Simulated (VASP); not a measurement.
# Cr (Pm-3n) in VASP: relaxation of cell and atoms with PBEsol

Aim: the relaxation of cell and atoms of Cr with PBEsol.

All numbers are computed with VASP 6.6.1; they aren't measurements. Logs are shortened: lines on timing, memory, paths and dates and some standing lists are left out, and cuts for length are marked.

## Step 1: The cell of the first run

Symmetry: Pm-3n, No. 223, cubic system. Conventional cell: a = 4.488 Å, b = 4.488 Å, c = 4.488 Å, α = 90.00°, β = 90.00°, γ = 90.00°. Cr (site symmetry m-3) has 12 Cr at 2.51 Å within 3.3 Å. Within 3.0 Å of Cr (site symmetry -4m2) lie 14 Cr at 2.24 to 2.75 Å.

## Step 2: Relaxation of cell and atoms, PBEsol

Contents of INCAR:

```
  PREC = Accurate
  ENCUT = 600
  EDIFF = 1E-7
  ISMEAR = 0
  SIGMA = 0.1
  LREAL = False
  LASPH = True
  NELM = 60
  ALGO = Fast
  ISIF = 3
  LWAVE = False
  LCHARG = False
  GGA = PS
  IBRION = 2
  NSW = 100
  EDIFFG = -0.01
```

Contents of KPOINTS:

```
Automatic mesh
0
Gamma
  8 8 8
```

Contents of POSCAR:

```
Cr
1.0
    4.4876104336      0.0000000000      0.0000000000
    0.0000000000      4.4876104336      0.0000000000
    0.0000000000      0.0000000000      4.4876104336
Cr
8
Direct
    0.5000000000      0.5000000000      0.5000000000
    0.0000000000      0.0000000000      0.0000000000
    0.2500000000      0.0000000000      0.5000000000
    0.5000000000      0.2500000000      0.0000000000
    0.5000000000      0.7500000000      0.0000000000
    0.7500000000      0.0000000000      0.5000000000
    0.0000000000      0.5000000000      0.7500000000
    0.0000000000      0.5000000000      0.2500000000
```

Potentials or basis: VASP PAW PBE potentials, release 64 (Cr_pv).

Run with:

```console
> cat potpaw_PBE.64/Cr_pv/POTCAR > POTCAR
> mpirun -np 1 vasp_std > vasp.out
```

OUTCAR:

```text
PREC = Accurate
   ENCUT = 600
   EDIFF = 1E-7
   ISMEAR = 0
   LREAL = False
   LASPH = True
   NELM = 60
   ISIF = 3
   GGA = PS
   IBRION = 2
   NSW = 100
   EDIFFG = -0.01

 ion  position               nearest neighbor table
   1  0.500  0.500  0.500-   3 2.51   4 2.51   5 2.51   6 2.51   7 2.51   8 2.51   4 2.51   5 2.51
                             3 2.51   6 2.51   7 2.51   8 2.51
   2  0.000  0.000  0.000-   3 2.51   4 2.51   5 2.51   6 2.51   7 2.51   8 2.51   3 2.51   6 2.51
                             7 2.51   8 2.51   4 2.51   5 2.51
   3  0.250  0.000  0.500-   6 2.24   6 2.24   1 2.51   2 2.51   1 2.51   2 2.51   8 2.75   5 2.75
                             4 2.75   5 2.75   4 2.75   7 2.75   8 2.75   7 2.75
   4  0.500  0.250  0.000-   5 2.24   5 2.24   1 2.51   1 2.51   2 2.51   2 2.51   8 2.75   3 2.75
                             3 2.75   6 2.75   6 2.75   7 2.75   7 2.75   8 2.75
   5  0.500  0.750  0.000-   4 2.24   4 2.24   1 2.51   1 2.51   2 2.51   2 2.51   8 2.75   3 2.75
                             3 2.75   6 2.75   6 2.75   7 2.75   7 2.75   8 2.75
   6  0.750  0.000  0.500-   3 2.24   3 2.24   1 2.51   2 2.51   1 2.51   2 2.51   8 2.75   4 2.75
                             4 2.75   5 2.75   5 2.75   7 2.75   8 2.75   7 2.75
   7  0.000  0.500  0.750-   8 2.24   8 2.24   1 2.51   2 2.51   2 2.51   1 2.51   3 2.75   4 2.75
                             5 2.75   3 2.75   6 2.75   6 2.75   4 2.75   5 2.75
   8  0.000  0.500  0.250-   7 2.24   7 2.24   1 2.51   2 2.51   2 2.51   1 2.51   3 2.75   4 2.75
                             5 2.75   3 2.75   6 2.75   6 2.75   4 2.75   5 2.75

  LATTYP: Found a simple cubic cell.
 ALAT       =     4.4876104336

  Lattice vectors:

 A1 = (   4.4876104336,   0.0000000000,   0.0000000000)
 A2 = (   0.0000000000,   4.4876104336,   0.0000000000)
 A3 = (   0.0000000000,   0.0000000000,   4.4876104336)

Analysis of symmetry for initial positions (statically):
=====================================================================
 Subroutine PRICEL returns:
 Original cell was already a primitive cell.

 Routine SETGRP: Setting up the symmetry group for a
 simple cubic supercell.

 Subroutine GETGRP returns: Found 48 space group operations
 (whereof 24 operations were pure point group operations)
 out of a pool of 48 trial point group operations.

The static configuration has the point symmetry T_h .
 The point group associated with its full space group is O_h .

Analysis of symmetry for dynamics (positions and initial velocities):
=====================================================================
 Subroutine PRICEL returns:
 Original cell was already a primitive cell.

 Routine SETGRP: Setting up the symmetry group for a
 simple cubic supercell.

 Subroutine GETGRP returns: Found 48 space group operations
 (whereof 24 operations were pure point group operations)
 out of a pool of 48 trial point group operations.

The dynamic configuration has the point symmetry T_h .
 The point group associated with its full space group is O_h .

 Subroutine INISYM returns: Found 48 space group operations
 (whereof 24 operations are pure point group operations),
 and found     1 'primitive' translations

----------------------------------------------------------------------------------------

                                     Primitive cell

  volume of cell :      90.3744

  direct lattice vectors                    reciprocal lattice vectors
     4.487610434  0.000000000  0.000000000     0.222835742  0.000000000  0.000000000
     0.000000000  4.487610434  0.000000000     0.000000000  0.222835742  0.000000000
     0.000000000  0.000000000  4.487610434     0.000000000  0.000000000  0.222835742

  length of vectors
     4.487610434  4.487610434  4.487610434     0.222835742  0.222835742  0.222835742

  position of ions in fractional coordinates (direct lattice)
     0.500000000  0.500000000  0.500000000
     0.000000000  0.000000000  0.000000000
     0.250000000  0.000000000  0.500000000
     0.500000000  0.250000000  0.000000000
     0.500000000  0.750000000  0.000000000
     0.750000000  0.000000000  0.500000000
     0.000000000  0.500000000  0.750000000
     0.000000000  0.500000000  0.250000000

  ion indices of the primitive-cell ions
   primitive index   ion index
                 1           1
                 2           2
                 3           3
                 4           4
                 5           5
                 6           6
                 7           7
                 8           8

----------------------------------------------------------------------------------------

 KPOINTS: Automatic mesh

Automatic generation of k-mesh.
 Grid dimensions read from file:
 generate k-points for:    8    8    8

 Generating k-lattice:

  Cartesian coordinates                     Fractional coordinates (reciprocal lattice)
     0.027854468  0.000000000  0.000000000     0.125000000  0.000000000  0.000000000
     0.000000000  0.027854468  0.000000000     0.000000000  0.125000000  0.000000000
     0.000000000  0.000000000  0.027854468     0.000000000  0.000000000  0.125000000

  Length of vectors
     0.027854468  0.027854468  0.027854468

  Shift w.r.t. Gamma in fractional coordinates (k-lattice)
     0.000000000  0.000000000  0.000000000

 Subroutine IBZKPT returns following result:
 ===========================================

 Found     35 irreducible k-points:

 Following reciprocal coordinates:
            Coordinates               Weight
  0.000000  0.000000  0.000000      1.000000
  0.125000  0.000000  0.000000      6.000000
  0.250000  0.000000  0.000000      6.000000
  0.375000  0.000000  0.000000      6.000000
  0.500000  0.000000  0.000000      3.000000
  0.125000  0.125000  0.000000     12.000000
[... 16 lines left out ...]
  0.375000  0.375000  0.125000     24.000000
  0.500000  0.375000  0.125000     24.000000
 [... further k-points ...]
   k-points           NKPTS =     35   k-points in BZ     NKDIM =     35   number of bands    NBANDS=     57
   number of dos      NEDOS =    301   number of ions     NIONS =      8
   total plane-waves  NPLWV =  46656
   dimension x,y,z NGX =    36 NGY =   36 NGZ =   36
   dimension x,y,z NGXF=    72 NGYF=   72 NGZF=   72
   ions per type =               8
   NGX,Y,Z   is equivalent  to a cutoff of  13.34, 13.34, 13.34 a.u.
   NGXF,Y,Z  is equivalent  to a cutoff of  26.67, 26.67, 26.67 a.u.
 SYSTEM =  unknown system
   PREC   = accura    normal or accurate (medium, high low for compatibility)
   ISTART =      0    job   : 0-new  1-cont  2-samecut
   ICHARG =      2    charge: 1-file 2-atom 10-const
   ISPIN  =      1    spin polarized calculation?
   LNONCOLLINEAR =      F non collinear calculations
   LSORBIT =      F    spin-orbit coupling
   LASPH  =      T    aspherical Exc in radial PAW
   ENCUT  =  600.0 eV  44.10 Ry    6.64 a.u.   8.96  8.96  8.96*2*pi/ulx,y,z
   NELM   =     60;   NELMIN=  2; NELMDL= -5     # of ELM steps
   EDIFF  = 0.1E-06   stopping-criterion for ELM
   LREAL  =      F    real-space projection
   EDIFFG = -.1E-01   stopping-criterion for IOM
   NSW    =    100    number of steps for IOM
   IBRION =      2    ionic relax: 0-MD 1-quasi-New 2-CG
   NFREE  =      1    steps in history (QN), initial steepest desc. (CG)
   ISIF   =      3    stress and relaxation
   ISYM   =      2    0-nonsym 1-usesym 2-fastsym
   POTIM  = 0.5000    time-step for ionic-motion
   TEBEG  =    0.0;   TEEND  =   0.0 temperature during run
   PSTRESS=    0.0 pullay stress
   NELECT =      96.0000    total number of electrons
   NUPDOWN=      -1.0000    fix difference up-down
   EMIN   =  10.00;   EMAX   =-10.00  energy-range for DOS
   EFERMI =   0.00;   METHOD = LEGACY
   ISMEAR =     0;   SIGMA  =   0.10  broadening in eV -4-tet -1-fermi 0-gaus
   EFERMI_NEDOS =   21; number of points for ismear=-14 and -15
   IALGO  =     68    algorithm
   IMIX   =      4    mixing-type and parameters
     AMIX     =   0.40;   BMIX     =  1.00
     AMIX_MAG =   1.60;   BMIX_MAG =  1.00
  volume/ion in A,a.u.               =      11.30        76.23
  Fermi-wavevector in a.u.,A,eV,Ry     =   1.670386  3.156571 37.962817  2.790188
  Thomas-Fermi vector in A             =   2.755893
   LORBIT       =      0    0 simple, 1 ext, 2 COOP (PROOUT), +10 PAW based schemes
   GGA     = PS    functional components
   LHFCALC =     F    Hartree Fock is set to
   AEXX    =    0.0000 exact exchange contribution
   IVDW    =     0    specifies the selected vdW correction
   LEPSILON=     F    determine dielectric tensor
   LRPA    =     F    only Hartree local field effects (RPA)
 conjugate gradient relaxation of ions
 non-spin polarized calculation
 RMM-DIIS sequential band-by-band and
 Gauss-broadening in eV      SIGMA  =   0.10
  energy-cutoff  :      600.00
  volume of cell :       90.37
 maximum number of plane-waves:      3036
 NGX is ok and might be reduce to    36
   NGX = 17   NGY = 17   NGZ = 17

--------------------------------------- Ionic step        1  -------------------------------------------

 number of electron      96.0000029 magnetization

 Free energy of the ion-electron system (eV)
  ---------------------------------------------------
  ext. energy  EPLUGINS =         0.00000000
  ---------------------------------------------------
  free energy    TOTEN  =       -81.41351557 eV

  energy without entropy =      -81.39501993  energy(sigma->0) =      -81.40426775

------------------------ aborting loop because EDIFF is reached ----------------------------------------

  FORCE on cell =-STRESS in cart. coord.  units (eV):
  Direction    XX          YY          ZZ          XY          YZ          ZX
  --------------------------------------------------------------------------------------
  -------------------------------------------------------------------------------------
  Total       -0.2722823     -0.2722823     -0.2722823     -0.0000000      0.0000000      0.0000000
  in kB       -4.8270807     -4.8270807     -4.8270807     -0.0000000      0.0000000      0.0000000
  external PRESSURE =      -4.8270807 kB  Pullay stress =       0.0000000 kB
[... 69 lines left out ...]
  energy  without entropy=      -81.3944985018  energy(sigma->0) =      -81.40373044

--------------------------------------- Ionic step        3  -------------------------------------------

 number of electron      96.0000036 magnetization

 Free energy of the ion-electron system (eV)
  ---------------------------------------------------
  ext. energy  EPLUGINS =         0.00000000
  ---------------------------------------------------
  free energy    TOTEN  =       -81.41375334 eV

  energy without entropy =      -81.39526949  energy(sigma->0) =      -81.40451141

 E-fermi :  10.9994     XC(G=0): -13.9631

 val. band max:       10.9515025916   @ k =   0.5000   0.2500   0.1250
 cond. band min:      11.0121716455   @ k =   0.1250   0.1250   0.0000
 fundamental gap:      0.0606690539
 Fermi energy:        10.9994173128

 k-point     1 :       0.0000    0.0000    0.0000
  band No.  band energies     occupation
      1     -32.6057      2.00000
      2     -32.6057      2.00000
      3     -32.4799      2.00000
      4     -32.2544      2.00000
      5     -32.2544      2.00000
      6     -32.2544      2.00000
[... 1429 lines left out ...]
     56      12.3670      0.00000
     57      12.4288      0.00000

 [... further k-points ...]

------------------------ aborting loop because EDIFF is reached ----------------------------------------

  FORCE on cell =-STRESS in cart. coord.  units (eV):
  Direction    XX          YY          ZZ          XY          YZ          ZX
  --------------------------------------------------------------------------------------
  -------------------------------------------------------------------------------------
  Total        0.0008127      0.0008127      0.0008127      0.0000000      0.0000000     -0.0000000
  in kB        0.0144318      0.0144318      0.0144318      0.0000000      0.0000000     -0.0000000
  external PRESSURE =       0.0144318 kB  Pullay stress =       0.0000000 kB
[... 23 lines left out ...]
  FREE ENERGIE OF THE ION-ELECTRON SYSTEM (eV)
  ---------------------------------------------------
  free  energy   TOTEN  =       -81.4137533398 eV

  energy  without entropy=      -81.3952694901  energy(sigma->0) =      -81.40451141

 reached required accuracy - stopping structural energy minimisation
```

Wall time 6.5 min (1 thread of AMD EPYC 9R45 (Zen 5), shared host); peak memory 0.28 GiB.

What came out:

- Free energy: -81.4138 eV
- Relaxed volume: 11.28 Å³/atom
- Relaxed cell: a = 4.485 Å, b = 4.485 Å, c = 4.485 Å, α = 90.00°, β = 90.00°, γ = 90.00°
- Space group after relaxing (to 0.1 Å): Pm-3n (No. 223)
- Energy gained by relaxing: 0.0 meV/atom
- Ionic steps: 3
- Pressure after relaxing: 0.0 GPa
- Band gap on the k mesh: zero (bands 48 and 49 overlap by 0.56 eV)

Step by step:
| step | energy change (eV) | largest force (eV/Å) | pressure (GPa) | volume (Å³) |
| --- | --- | --- | --- | --- |
| 1 | 0.0000 | 0.0000 | -0.48 | 90.37 |
| 2 | 0.0006 | 0.0000 | 0.86 | 89.93 |
| 3 | -0.0002 | 0.0000 | 0.00 | 90.22 |

Final structure:
```
Cr
1.0
     4.48504    0.00000    0.00000
     0.00000    4.48504    0.00000
     0.00000    0.00000    4.48504
Cr
8
Direct
  0.50000 0.50000 0.50000
  0.00000 0.00000 0.00000
  0.25000 0.00000 0.50000
  0.50000 0.25000 0.00000
  0.50000 0.75000 0.00000
  0.75000 0.00000 0.50000
  0.00000 0.50000 0.75000
  0.00000 0.50000 0.25000
```

Levels at points of the mesh, in eV from the Fermi level:
```csv
k point,band 44,band 45,band 46,band 47,band 48,band 49,band 50,band 51,band 52,band 53
"(0.00, 0.00, 0.00)",-1.36,-1.10,-1.10,-0.34,-0.34,-0.34,0.84,0.84,0.84,0.92
"(0.50, 0.00, 0.00)",-0.92,-0.80,-0.80,-0.68,-0.68,0.33,0.33,0.40,0.40,0.63
"(0.50, 0.50, 0.00)",-1.22,-0.86,-0.59,-0.59,0.09,0.09,0.10,0.27,0.69,0.99
"(0.50, 0.50, 0.50)",-0.97,-0.97,-0.97,-0.97,-0.97,0.75,0.75,0.75,0.75,0.75
```

Caveat: the PAW data sets were made with another functional, which shifts forces and pressure a little; the run has no spin polarisation. Spin polarisation is off, so any magnetic state and its effect on volume and gap are missing.
